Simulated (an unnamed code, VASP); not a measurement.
KYSe2: VASP beside the unnamed code

```xyz
4
Lattice="4.3197 0.0000 0.0000 0.0000 4.3197 0.0000 0.0000 0.0000 5.8683" Properties=species:S:1:pos:R:3 pbc="T T T"
K     0.0000    0.0000    0.0000
Se    0.0000    0.0000    2.9341
Se    2.1599    2.1599    0.0000
Y     2.1599    2.1599    2.9341
```

Alike in both runs: task single point; functional HSE06; k mesh 4 × 4 × 2; no spin polarisation.

|  | VASP | unnamed code |
| --- | --- | --- |
| version | VASP 6.6.1 | unnamed code |
| potentials or method | VASP PAW PBE potentials, release 64 (K_sv, Se, Y_sv) | plane waves |
| plane-wave cutoff (eV) | 520 | 420 |
| occupations | gaussian, width 0.01 eV | fixed |
| valence electrons in the cell | 32 | 52 |

|  | VASP | unnamed code | unnamed code less VASP |
| --- | --- | --- | --- |
| gap on the k mesh at the Fermi level (eV) | 0.85 | 0.84 | -0.010 |
| pressure (GPa) | 0.1 | 0.2 | +0.02 |

VASP's potentials hold 32 valence electrons a cell and the unnamed code's 52, so a difference there can come from the potentials and not from the codes. The unnamed code's warnings: stress exchange threshold loose.

The k mesh is coarse, so the values compare programs but aren't converged.

Cost of the runs:

|  | VASP | unnamed code |
| --- | --- | --- |
| wall time | not given | 17 s |
| run on | 1 core | 4 threads |
| processor | Intel Xeon (Emerald Rapids) | Arm Neoverse V1 |
| launch command | `mpirun -np 1 vasp_std > vasp.out` | `dft run input.yaml --threads 4 --pin off --max-ram 3686MiB --backend cpu --events-out ev --progress --plain --runs-dir out` |

Each run was timed once on a shared host, so it is rough. A run may also have computed things that aren't shown. The unnamed code was a development build.
